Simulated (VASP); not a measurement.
# BaO (Fm-3m) in VASP: settings compared

BaO is run at these levels: PBE, r2SCAN; tasks: single point.

All numbers are computed with VASP 6.6.1; they aren't measurements. Logs are shortened: lines on timing, memory, paths and dates and some standing lists are left out, and cuts for length are marked.

## (1) The cell of the first run

It takes space group Fm-3m (No. 225, cubic). Conventional cell: a = 5.500 Å, b = 5.500 Å, c = 5.500 Å, α = 90.00°, β = 90.00°, γ = 90.00°. Ba (site symmetry m-3m) has 6 O at 2.75 Å within 3.6 Å. Within 3.6 Å of O (site symmetry m-3m) lie 6 Ba at 2.75 Å.

## (2) Single point, PBE

Contents of INCAR:

```
SYSTEM = BaO
PREC = Accurate
ENCUT = 600
EDIFF = 1E-6
ISMEAR = 0
SIGMA = 0.01
LREAL = .False.
LASPH = .True.
NELM = 120
ALGO = Normal
ISIF = 2
LWAVE = .False.
LCHARG = .False.
GGA = PE
NBANDS = 15
GGA_COMPAT = .False.
```

Contents of KPOINTS:

```
Automatic mesh
0
Gamma
  6 6 6
  0 0 0
```

Contents of POSCAR:

```
BaO
1.0
    0.0000000000      2.7500000000      2.7500000000
    2.7500000000      0.0000000000      2.7500000000
    2.7500000000      2.7500000000      0.0000000000
Ba O
1 1
Direct
    0.0000000000      0.0000000000      0.0000000000
    0.5000000000      0.5000000000      0.5000000000
```

Potentials or basis: VASP PAW PBE potentials, release 64 (Ba_sv, O).

Run with:

```sh
cat potpaw_PBE.64/Ba_sv/POTCAR potpaw_PBE.64/O/POTCAR > POTCAR
mpirun -np 1 vasp_std > vasp.out
```

OUTCAR:

```text
SYSTEM = BaO
   PREC = Accurate
   ENCUT = 600
   EDIFF = 1E-6
   ISMEAR = 0
   LREAL = .False.
   LASPH = .True.
   NELM = 120
   ISIF = 2
   GGA = PE

 ion  position               nearest neighbor table
   1  0.000  0.000  0.000-   2 2.75   2 2.75   2 2.75   2 2.75   2 2.75   2 2.75
   2  0.500  0.500  0.500-   1 2.75   1 2.75   1 2.75   1 2.75   1 2.75   1 2.75

  LATTYP: Found a face centered cubic cell.
 ALAT       =     5.5000000000

  Lattice vectors:

 A1 = (   0.0000000000,   2.7500000000,   2.7500000000)
 A2 = (   2.7500000000,   0.0000000000,   2.7500000000)
 A3 = (   2.7500000000,   2.7500000000,   0.0000000000)

Analysis of symmetry for initial positions (statically):
=====================================================================
 Subroutine PRICEL returns:
 Original cell was already a primitive cell.

 Routine SETGRP: Setting up the symmetry group for a
 face centered cubic supercell.

 Subroutine GETGRP returns: Found 48 space group operations
 (whereof 48 operations were pure point group operations)
 out of a pool of 48 trial point group operations.

The static configuration has the point symmetry O_h .

Analysis of symmetry for dynamics (positions and initial velocities):
=====================================================================
 Subroutine PRICEL returns:
 Original cell was already a primitive cell.

 Routine SETGRP: Setting up the symmetry group for a
 face centered cubic supercell.

 Subroutine GETGRP returns: Found 48 space group operations
 (whereof 48 operations were pure point group operations)
 out of a pool of 48 trial point group operations.

The dynamic configuration has the point symmetry O_h .

 Subroutine INISYM returns: Found 48 space group operations
 (whereof 48 operations are pure point group operations),
 and found     1 'primitive' translations

----------------------------------------------------------------------------------------

                                     Primitive cell

  volume of cell :      41.5938

  direct lattice vectors                    reciprocal lattice vectors
     0.000000000  2.750000000  2.750000000    -0.181818182  0.181818182  0.181818182
     2.750000000  0.000000000  2.750000000     0.181818182 -0.181818182  0.181818182
     2.750000000  2.750000000  0.000000000     0.181818182  0.181818182 -0.181818182

  length of vectors
     3.889087297  3.889087297  3.889087297     0.314918329  0.314918329  0.314918329

  position of ions in fractional coordinates (direct lattice)
     0.000000000  0.000000000  0.000000000
     0.500000000  0.500000000  0.500000000
[... 79 lines left out ...]
   NELECT =      16.0000    total number of electrons
   NUPDOWN=      -1.0000    fix difference up-down
   EMIN   =  10.00;   EMAX   =-10.00  energy-range for DOS
   EFERMI =   0.00;   METHOD = LEGACY
   ISMEAR =     0;   SIGMA  =   0.01  broadening in eV -4-tet -1-fermi 0-gaus
   EFERMI_NEDOS =   21; number of points for ismear=-14 and -15
   IALGO  =     38    algorithm
   IMIX   =      4    mixing-type and parameters
     AMIX     =   0.40;   BMIX     =  1.00
     AMIX_MAG =   1.60;   BMIX_MAG =  1.00
  volume/ion in A,a.u.               =      20.80       140.34
  Fermi-wavevector in a.u.,A,eV,Ry     =   1.190617  2.249940 19.287200  1.417569
  Thomas-Fermi vector in A             =   2.326698
   LORBIT       =      0    0 simple, 1 ext, 2 COOP (PROOUT), +10 PAW based schemes
   GGA     = PE    functional components
   LHFCALC =     F    Hartree Fock is set to
   AEXX    =    0.0000 exact exchange contribution
   IVDW    =     0    specifies the selected vdW correction
   LEPSILON=     F    determine dielectric tensor
   LRPA    =     F    only Hartree local field effects (RPA)
 non-spin polarized calculation
 Gauss-broadening in eV      SIGMA  =   0.01
  energy-cutoff  :      600.00
  volume of cell :       41.59
 maximum number of plane-waves:      1411
   NGX = 15   NGY = 15   NGZ = 15

 number of electron      15.9999997 magnetization

 Free energy of the ion-electron system (eV)
  ---------------------------------------------------
  ext. energy  EPLUGINS =         0.00000000
  ---------------------------------------------------
  free energy    TOTEN  =       -11.77214503 eV

  energy without entropy =      -11.77214503  energy(sigma->0) =      -11.77214503

 E-fermi :   2.1257     XC(G=0):  -9.7179

 val. band max:        2.0291684979   @ k =   0.5000   0.5000   0.0000
 cond. band min:       3.9287809302   @ k =   0.5000   0.5000   0.0000
 fundamental gap:      1.8996124322
 Fermi energy:         2.1256825781

 k-point     1 :       0.0000    0.0000    0.0000
  band No.  band energies     occupation
      1     -23.8904      2.00000
      2     -13.0545      2.00000
      3      -8.3594      2.00000
      4      -8.3594      2.00000
      5      -8.3594      2.00000
      6       1.6291      2.00000
      7       1.6291      2.00000
      8       1.6291      2.00000
      9       5.6630      0.00000
     10       6.6954      0.00000
     11       6.6954      0.00000
     12       6.6954      0.00000
     13       9.0154      0.00000
     14       9.0154      0.00000
[... 257 lines left out ...]
      2     -13.4112      2.00000
      3      -9.7135      2.00000
      4      -9.2416      2.00000
      5      -8.5686      2.00000
      6       0.8976      2.00000
      7       1.7645      2.00000
      8       1.9024      2.00000
      9       5.2601      0.00000
     10       8.2570      0.00000
     11       8.7817      0.00000
     12      11.6699      0.00000
     13      11.8974      0.00000
     14      14.2941      0.00000
     15      14.5442      0.00000

------------------------ aborting loop because EDIFF is reached ----------------------------------------

  FORCE on cell =-STRESS in cart. coord.  units (eV):
  Direction    XX          YY          ZZ          XY          YZ          ZX
  --------------------------------------------------------------------------------------
  -------------------------------------------------------------------------------------
  Total        1.2480775      1.2480775      1.2480775      0.0000000      0.0000000      0.0000000
  in kB       48.0755281     48.0755281     48.0755281      0.0000000      0.0000000      0.0000000
  external PRESSURE =      48.0755281 kB  Pullay stress =       0.0000000 kB

 VOLUME and BASIS-vectors are now :
 -----------------------------------------------------------------------------
  energy-cutoff  :      600.00
  volume of cell :       41.59
      direct lattice vectors                 reciprocal lattice vectors
     0.000000000  2.750000000  2.750000000    -0.181818182  0.181818182  0.181818182
     2.750000000  0.000000000  2.750000000     0.181818182 -0.181818182  0.181818182
     2.750000000  2.750000000  0.000000000     0.181818182  0.181818182 -0.181818182

 POSITION                                       TOTAL-FORCE (eV/Angst)
 -----------------------------------------------------------------------------------
      0.00000      0.00000      0.00000         0.000000      0.000000     -0.000000
      2.75000      2.75000      2.75000        -0.000000     -0.000000      0.000000
 -----------------------------------------------------------------------------------
    total drift:                                0.000000     -0.000000      0.000000

  FREE ENERGIE OF THE ION-ELECTRON SYSTEM (eV)
  ---------------------------------------------------
  free  energy   TOTEN  =       -11.7721450336 eV

  energy  without entropy=      -11.7721450336  energy(sigma->0) =      -11.77214503
```

OSZICAR:

```text
N       E                     dE             d eps       ncg     rms          rms(c)
DAV:   1     0.863525500586E+02    0.86353E+02   -0.85305E+03   480   0.111E+03
DAV:   2    -0.100262057948E+02   -0.96379E+02   -0.84403E+02   656   0.211E+02
DAV:   3    -0.143459474962E+02   -0.43197E+01   -0.42899E+01   579   0.452E+01
DAV:   4    -0.143988376919E+02   -0.52890E-01   -0.52883E-01   592   0.545E+00
DAV:   5    -0.143997793183E+02   -0.94163E-03   -0.94162E-03   593   0.618E-01    0.966E+00
DAV:   6    -0.120154515724E+02    0.23843E+01   -0.86556E+00   501   0.222E+01    0.630E+00
DAV:   7    -0.117949528899E+02    0.22050E+00   -0.61752E-01   537   0.621E+00    0.230E+00
DAV:   8    -0.117706505119E+02    0.24302E-01   -0.10046E-01   585   0.323E+00    0.520E-01
DAV:   9    -0.117709313079E+02   -0.28080E-03   -0.90172E-03   550   0.910E-01    0.162E-01
DAV:  10    -0.117721616404E+02   -0.12303E-02   -0.26067E-03   522   0.413E-01    0.487E-02
DAV:  11    -0.117721368642E+02    0.24776E-04   -0.17684E-04   585   0.115E-01    0.244E-02
DAV:  12    -0.117721455904E+02   -0.87262E-05   -0.24956E-05   508   0.465E-02    0.456E-03
DAV:  13    -0.117721450336E+02    0.55682E-06   -0.15775E-06   585   0.115E-02
   1 F= -.11772145E+02 E0= -.11772145E+02  d E =-.275234E-44
```

Run time: 12 s. Hardware: 1 thread of AMD EPYC 7R43 (Zen 3), shared host; peak memory 0.15 GiB.

Results:

```yaml
Free_energy: -11.7721 eV
Pressure: 4.8 GPa
Band_gap_on_the_k_mesh: 1.90 eV
```

Caveat: the cell stands under pressure; spin-orbit coupling is left out, which moves the levels of the heavy elements. A k mesh can miss the band edges.

## (3) Single point, PBE

Contents of INCAR:

```
  ALGO = Normal
  EDIFF = 1E-6
  ENCUT = 600
  GGA = PE
  GGA_COMPAT = F
  ISIF = 2
  ISMEAR = 0
  LASPH = T
  LCHARG = F
  LREAL = F
  LWAVE = F
  NBANDS = 15
  NELM = 120
  PREC = Accurate
  SIGMA = 0.01
```

Contents of KPOINTS:

```
k-points
0
Gamma
  6 6 6
```

POSCAR is that of step 2.

Potentials or basis: VASP PAW PBE potentials, release 64 (Ba_sv, O).

Run with:

```sh
cat potpaw_PBE.64/Ba_sv/POTCAR potpaw_PBE.64/O/POTCAR > POTCAR
mpirun -np 1 vasp_std > vasp.out
```

Wall time 13 s (1 thread of AMD EPYC 7R43 (Zen 3), shared host); peak memory 0.15 GiB.

The run converged. Its results:

```
Free energy            : -11.7721 eV
Pressure               : 4.8 GPa
Band gap on the k mesh : 1.90 eV
```

Levels at points of the mesh, in eV from the valence-band top:
```csv
k point,band 5,band 6,band 7,band 8,band 9,band 10,band 11,band 12
"(0.00, 0.00, 0.00)",-10.39,-0.40,-0.40,-0.40,3.63,4.67,4.67,4.67
"(0.50, 0.00, 0.00)",-10.51,-2.08,-1.58,-1.58,4.94,7.21,7.21,8.30
"(0.50, 0.50, 0.00)",-11.01,-0.19,-0.19,0.00,1.90,6.05,8.98,9.52
```

Caveat: the cell stands under pressure; spin-orbit coupling is left out, which moves the levels of the heavy elements.

## (4) Single point, r2SCAN

POSCAR is that of step 3.

Contents of INCAR.step1:

```
SYSTEM = BaO
ALGO = Normal
EDIFF = 1E-5
ENCUT = 660
GGA = PE
GGA_COMPAT = .FALSE.
ISMEAR = 0
LASPH = .TRUE.
LCHARG = .FALSE.
LREAL = .FALSE.
LWAVE = .TRUE.
NBANDS = 15
NELM = 120
PREC = Accurate
SIGMA = 0.01
```

Contents of INCAR.step2:

```
SYSTEM = BaO
ALGO = Normal
EDIFF = 1E-6
ENCUT = 660
GGA_COMPAT = .FALSE.
ISIF = 2
ISMEAR = 0
ISTART = 1
LASPH = .TRUE.
LCHARG = .FALSE.
LMIXTAU = .TRUE.
LREAL = .FALSE.
LWAVE = .FALSE.
METAGGA = R2SCAN
NBANDS = 15
NELM = 120
PREC = Accurate
SIGMA = 0.01
```

Contents of KPOINTS:

```
k-points
0
G
  8 8 8
  0 0 0
```

Run with:

```sh
cat potpaw_PBE.64/Ba_sv/POTCAR potpaw_PBE.64/O/POTCAR > POTCAR
cp INCAR.step1 INCAR
mpirun -np 1 vasp_std > vasp.out
cp INCAR.step2 INCAR
mpirun -np 1 vasp_std > vasp.out
```

Run time: 2.3 min. Hardware: 1 thread of AMD EPYC 7R43 (Zen 3), shared host; peak memory 0.18 GiB.

It converged, with:

```
Free energy            : -37.8089 eV
Pressure               : 3.7 GPa
Band gap on the k mesh : 2.23 eV
```

Levels at points of the mesh, in eV from the valence-band top:
```csv
k point,band 6,band 7,band 8,band 9,band 10,band 11
"(0.00, 0.00, 0.00)",-0.43,-0.43,-0.43,4.22,5.11,5.11
"(0.50, 0.00, 0.00)",-2.06,-1.60,-1.60,5.34,7.72,7.72
"(0.50, 0.50, 0.00)",-0.21,-0.21,0.00,2.23,6.66,9.64
```

Caveat: the cell stands under pressure; the PAW data sets were made with another functional, which shifts forces and pressure a little; spin-orbit coupling is left out, which moves the levels of the heavy elements.

## (5) Single point, PBE (19.55 Å³/atom)

This run uses another cell than the first one, of 19.55 Å³/atom.

Contents of INCAR:

```
SYSTEM = BaO
PREC = Accurate ; ENCUT = 600
EDIFF = 1E-6 ; ISMEAR = -1
SIGMA = 0.05 ; LREAL = .FALSE.
LASPH = .TRUE. ; NELM = 120
ALGO = Normal ; ISIF = 2
LWAVE = .FALSE. ; LCHARG = .FALSE.
GGA = PE ; NBANDS = 15
GGA_COMPAT = .FALSE.
```

Contents of KPOINTS:

```
regular mesh
0
G
  8 8 8
  0 0 0
```

Contents of POSCAR:

```
BaO
1.0
    0.0000000000      2.6938617990      2.6938617990
    2.6938617990      0.0000000000      2.6938617990
    2.6938617990      2.6938617990      0.0000000000
Ba O
1 1
Direct
    0.0000000000      0.0000000000      0.0000000000
    0.5000000000      0.5000000000      0.5000000000
```

Run with:

```sh
cat potpaw_PBE.64/Ba_sv/POTCAR potpaw_PBE.64/O/POTCAR > POTCAR
mpirun -np 1 vasp_std > vasp.out
```

It took 19 s on 1 thread of Intel Xeon Platinum 8259CL at 2.50GHz (Skylake/Cascade Lake), shared host; peak memory 0.18 GiB.

Results (log left out):

* Free energy: -11.6478 eV
* Pressure: 11.2 GPa
* Band gap on the k mesh: 1.65 eV

Levels at points of the mesh, in eV from the valence-band top:
| k point | band 6 | band 7 | band 8 | band 9 | band 10 | band 11 |
| --- | --- | --- | --- | --- | --- | --- |
| (0.00, 0.00, 0.00) | -0.58 | -0.58 | -0.58 | 3.90 | 4.59 | 4.59 |
| (0.50, 0.00, 0.00) | -2.36 | -1.90 | -1.90 | 4.98 | 7.37 | 7.37 |
| (0.50, 0.50, 0.00) | -0.29 | -0.29 | 0.00 | 1.65 | 6.29 | 9.24 |

Caveat: the cell stands under pressure; spin-orbit coupling is left out, which moves the levels of the heavy elements.

## (6) Overview

| level | cell | k mesh | cutoff (eV) | smearing | gap on the mesh (eV) | pressure (GPa) |
| --- | --- | --- | --- | --- | --- | --- |
| PBE | a = 3.889 Å, angles 60.0°, 2 atoms | 6 × 6 × 6 | 600 | gaussian 0.01 eV | 1.90 | 4.8 |
| r2SCAN | a = 3.889 Å, angles 60.0°, 2 atoms | 8 × 8 × 8 | 660 | gaussian 0.01 eV | 2.23 | 3.7 |
| PBE | a = 3.810 Å, angles 60.0°, 2 atoms | 8 × 8 × 8 | 600 | fermi-dirac 0.05 eV | 1.65 | 11.2 |

Alike in all rows: task single point; potentials or basis VASP PAW PBE potentials, release 64 (Ba_sv, O); no spin polarisation.

Caveats: the cell stands under pressure; spin-orbit coupling is left out, which moves the levels of the heavy elements; the PAW data sets were made with another functional, which shifts forces and pressure a little (at least some runs).

Total energies depend on the potentials used, so only differences within one code and one set of settings carry meaning.
